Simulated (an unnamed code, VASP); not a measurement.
Br in VASP and in the unnamed code

Contents of INCAR:

```
PREC = Accurate
ENCUT = 600
EDIFF = 1E-6
ISMEAR = 0
SIGMA = 0.1
LREAL = False
LASPH = True
NELM = 80
ALGO = Normal
ISIF = 3
LWAVE = False
LCHARG = False
GGA = PE
IBRION = 2
NSW = 100
EDIFFG = -0.05
```

The input KPOINTS:

```
Automatic mesh
0
Gamma
  6 6 4
```

File POSCAR:

```
Br
1.0
    3.3350000000     -2.2400000000      0.0000000000
    3.3350000000      2.2400000000      0.0000000000
    0.0000000000      0.0000000000      8.7200000000
Br
4
Direct
    0.1350000000      0.8650000000      0.1100000000
    0.6350000000      0.3650000000      0.3900000000
    0.8650000000      0.1350000000      0.8900000000
    0.3650000000      0.6350000000      0.6100000000
```

Input for the unnamed code:

```yaml
crystal:
  lattice:
    - [3.335, -2.24, 0.0]
    - [3.335, 2.24, 0.0]
    - [0.0, 0.0, 8.72]
  atoms:
    - { symbol: Br, position: [0.135, 0.865, 0.11] }
    - { symbol: Br, position: [0.635, 0.365, 0.39] }
    - { symbol: Br, position: [0.865, 0.135, 0.89] }
    - { symbol: Br, position: [0.365, 0.635, 0.61] }
basis:
  ecutwfc: 420
kpoints:
  mp_grid: { grid: [6, 6, 4] }
hamiltonian:
  xc: pbe
scf:
  occupations: { method: gaussian, width: 0.1 }
output:
  forces: true
  stress: true
  eigenvalues: true
relax:
  adjacent_minimum: "off"
  f_tol: 0.05
  max_steps: 80
  cell: { stress_tol: 0.5 }
```

Alike in both runs: task relaxation of cell and atoms; functional PBE; k mesh 6 × 6 × 4; occupations gaussian, width 0.1 eV; no spin polarisation.

```csv
,VASP,unnamed code
version,VASP 6.6.1,unnamed code
potentials or method,"VASP PAW PBE potentials, release 64 (Br)","scalar-relativistic, plane waves, PAW"
plane-wave cutoff (eV),600,420
valence electrons in the cell,28,28
```

|  | VASP | unnamed code | unnamed code less VASP |
| --- | --- | --- | --- |
| gap on the k mesh at the Fermi level, each at its own relaxed structure (eV) | 1.45 | 1.44 | -0.008 |
| relaxed volume (Å³/atom) | 38.70 | 36.38 | -2.327 |
| relaxed length of the cell vector where the two differ most in proportion (Å) | 4.632 | 4.486 | -0.1453 |

One of these differences is far larger than is usual between the two programs; its cause wasn't traced.

Noted on VASP's run: the volume moved by over 15 %.

Run times:

|  | VASP | unnamed code |
| --- | --- | --- |
| wall time | not given | 28 s |
| run on | 1 core | 1 thread |
| processor | AMD EPYC 9R45 (Zen 5) | Arm Neoverse V2 |
| launch command | `mpirun -np 1 vasp_std > vasp.out` | `dft run input.yaml --threads 1 --pin off --max-ram 2560MiB --backend cpu --events-out ev --progress --plain --runs-dir out` |

Each time is that of a single run on a shared host, so it is rough. The unnamed code's time covers its whole relaxation, of 6 steps. The unnamed code was a development build. These times show the scale of the cost.
